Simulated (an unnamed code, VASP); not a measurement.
## One calculation of ZrO2, two programs

Contents of INCAR:

```
SYSTEM = ZrO2
PREC     = Accurate       ! precision mode
ENCUT    = 600            ! plane-wave cutoff, eV
EDIFF    = 1E-6           ! SCF threshold, eV
ISMEAR   = 0              ! smearing method
SIGMA    = 0.1            ! smearing width, eV
LREAL    = .FALSE.        ! projectors in reciprocal space
LASPH    = .TRUE.         ! aspherical terms in the spheres
NELM     = 120            ! most SCF steps
ALGO     = Normal         ! electronic algorithm
ISIF     = 2              ! what is computed and relaxed
LWAVE    = .FALSE.        ! write WAVECAR
LCHARG   = .FALSE.        ! write CHGCAR
GGA      = PE             ! functional
NBANDS   = 19             ! bands
GGA_COMPAT= .FALSE.
```

The input KPOINTS:

```
Automatic mesh
0
G
  6 6 6
  0 0 0
```

The input POSCAR:

```
ZrO2
1.0
    1.8590813900      1.0733411400      3.1540028700
   -1.8590813900      1.0733411400      3.1540028700
    0.0000000000     -2.1466822800      3.1540028700
Zr O
1 2
Direct
    0.0000000000      0.0000000000      0.0000000000
    0.2383582000      0.2383582000      0.2383582000
    0.7616418000      0.7616418000      0.7616418000
```

Input for the unnamed code:

```yaml
crystal:
  lattice:
    - [1.85908139, 1.07334114, 3.15400287]
    - [-1.85908139, 1.07334114, 3.15400287]
    - [0.0, -2.14668228, 3.15400287]
  atoms:
    - { symbol: Zr, position: [0.0, 0.0, 0.0] }
    - { symbol: O, position: [0.2383582, 0.2383582, 0.2383582] }
    - { symbol: O, position: [0.7616418, 0.7616418, 0.7616418] }
basis:
  ecutwfc: 420
kpoints:
  mp_grid: { grid: [6, 6, 6] }
hamiltonian:
  xc: pbe
scf:
  occupations: { method: gaussian, width: 0.1 }
  lower_state_search: "off"
output:
  forces: true
  stress: true
  eigenvalues: true
```

Alike in both runs: task single point; functional PBE; k mesh 6 × 6 × 6; occupations gaussian, width 0.1 eV; no spin polarisation.

|  | VASP | unnamed code |
| --- | --- | --- |
| version | VASP 6.6.1 | unnamed code |
| potentials or method | VASP PAW PBE potentials, release 64 (Zr_sv, O), cutoff 600 eV | scalar-relativistic, plane waves, PAW |
| valence electrons in the cell | 24 | 24 |

```tsv
	VASP	unnamed code	unnamed code less VASP
gap on the k mesh at the Fermi level (eV)	2.90	2.91	+0.005
least direct gap on the mesh (eV)	3.27	3.27	+0.004
pressure (GPa)	-21.6	-21.6	-0.01
traceless stress, the component that is largest in VASP (GPa)	-1.87	-1.91	-0.044
rms of the force components (eV/Å)	0.676	0.675	-0.0006
```

Atom by atom the forces differ by 0.001 eV/Å (rms over components).

How long it took:

- unnamed code: 2.4 s of wall time on 1 thread of an Arm Neoverse N1, started by `dft run input.yaml --threads 1 --pin off --max-ram 2048MiB --backend cpu --events-out ev --progress --plain --runs-dir out`.

Each time is that of a single run on a shared host, so it is rough. A time includes anything else that the run computed. The unnamed code was a development build. These times show the scale of the cost.
